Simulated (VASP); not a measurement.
Wanted: the native input for a VASP 6.6.1 run.

```
Task                   : single point
Functional             : PBEsol
Potentials or basis    : VASP PAW PBE potentials, release 64 (Cm, Cl)
Cutoff                 : 520 eV
k mesh                 : 8 × 8 × 8
Occupations            : gaussian, width 0.05 eV
Spin                   : collinear spin
Starting moments       : [6.77, 0.0, 0.0] μB
Dipole correction      : no
Further INCAR settings : ALGO = Normal; EDIFF = 1e-06; NBANDS = 27
```

The structure of CmCl2 lies in POSCAR:

```
CmCl2
1.0
    0.0000000000      3.3250073426      3.3250073426
    3.3250073426      0.0000000000      3.3250073426
    3.3250073426      3.3250073426      0.0000000000
Cm Cl
1 2
Direct
    0.0000000000      0.0000000000      0.0000000000
    0.2500000000      0.2500000000      0.2500000000
    0.7500000000      0.7500000000      0.7500000000
```

One way to write it, as run:

INCAR

```
  ALGO = Normal
  EDIFF = 1E-6
  ENCUT = 520
  GGA = PS
  ISIF = 2
  ISMEAR = 0
  ISPIN = 2
  LASPH = T
  LCHARG = T
  LELF = T
  LMAXMIX = 6
  LORBIT = 11
  LREAL = F
  LVHAR = T
  LWAVE = F
  MAGMOM = 6.77 0 0
  NBANDS = 27
  NELM = 150
  PREC = Accurate
  SIGMA = 0.05
```

KPOINTS

```
k-points
0
Gamma
  8 8 8
```

Potentials or basis: VASP PAW PBE potentials, release 64 (Cm, Cl).

The run is started by

```sh
$ cat potpaw_PBE.64/Cm/POTCAR potpaw_PBE.64/Cl/POTCAR > POTCAR
$ mpirun -np 1 vasp_std > vasp.out
```

It gave:

```json
{
 "Pressure": "-0.7 GPa",
 "Net moment": "6.51 μB per cell",
 "Site moments": "Cm +6.30; Cl -0.01 μB",
 "Valence electrons inside the program's atomic spheres": "Cm 16.28; Cl 5.11"
}
```

Caveat: the magnetic or orbital state may not be the lowest; the PAW data sets were made with another functional, which shifts forces and pressure a little.

Wall time 4.3 min on 1 thread of Intel(R) Xeon(R) Platinum 8488C (Sapphire Rapids), on a shared host, peak memory 0.3 GiB.
